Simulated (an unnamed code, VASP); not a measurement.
This is a calculation of NbC for VASP 6.6.1.

Contents of INCAR:

```
  ALGO = Normal
  EDIFF = 1E-7
  EDIFFG = -0.01
  ENCUT = 600
  GGA = PS
  GGA_COMPAT = F
  IBRION = 2
  ISIF = 3
  ISMEAR = -1
  IVDW = 13
  LASPH = T
  LCHARG = F
  LREAL = F
  LWAVE = F
  NELM = 120
  NELMIN = 4
  NSW = 80
  PREC = Accurate
  SIGMA = 0.05
```

File KPOINTS:

```
k-points
0
Gamma
  10 10 10
```

File POSCAR:

```
NbC
1.0
    0.0000000000      2.2345500000      2.2345500000
    2.2345500000      0.0000000000      2.2345500000
    2.2345500000      2.2345500000      0.0000000000
Nb C
1 1
Direct
    0.0000000000      0.0000000000      0.0000000000
    0.5000000000      0.5000000000      0.5000000000
```

Potentials or basis: VASP PAW PBE potentials, release 64 (Nb_sv, C).

Run with:

```sh
$ cat potpaw_PBE.64/Nb_sv/POTCAR potpaw_PBE.64/C/POTCAR > POTCAR
$ mpirun -np 1 vasp_std > vasp.out
```

Translate it to the unnamed code. Potentials there: all-electron LAPW, scalar-relativistic.

As run (the cutoff follows the program's own potentials):

input.yaml

```yaml
crystal:
  lattice:
    - [0.0, 2.23455, 2.23455]
    - [2.23455, 0.0, 2.23455]
    - [2.23455, 2.23455, 0.0]
  atoms:
    - { symbol: Nb, position: [0.0, 0.0, 0.0] }
    - { symbol: C, position: [0.5, 0.5, 0.5] }
kpoints:
  mp_grid: { grid: [10, 10, 10] }
scf:
  occupations: { method: fermi_dirac, width: 0.05 }
hamiltonian:
  xc: pbesol
  dispersion: d4
  pseudopotentials: { kind: all_electron, lapw: { basis_error: 0.001 } }
output:
  forces: true
  stress: true
relax:
  f_tol: 0.01
  max_steps: 60
  cell: {}
```

Potentials or basis: all-electron LAPW, scalar-relativistic.

Run with:

```bash
$ dft run input.yaml --threads 1 --pin off --max-ram 3072MiB --backend cpu --events-out ev --progress --plain --runs-dir out
```

Both were run:

|  | VASP | unnamed code | unnamed code less VASP |
| --- | --- | --- | --- |
| relaxed volume (Å³/atom) | 10.90 | 10.91 | +0.011 |
| relaxed cell length with the largest relative difference (Å) | 3.135 | 3.136 | +0.0010 |

VASP's potentials were made for PBE, not for PBEsol. The unnamed code ran all-electron here, and VASP with PAW potentials.

Run times:

- unnamed code: 21 s of wall time on 1 thread of an Intel Xeon Platinum 8375C (Ice Lake), started by `dft run input.yaml --threads 1 --pin off --max-ram 3072MiB --backend cpu --events-out ev --progress --plain --runs-dir out`.

Each time is that of a single run on a host shared with other jobs, which can slow it. The unnamed code's time covers its whole relaxation, of 5 steps. The unnamed code was a development build.
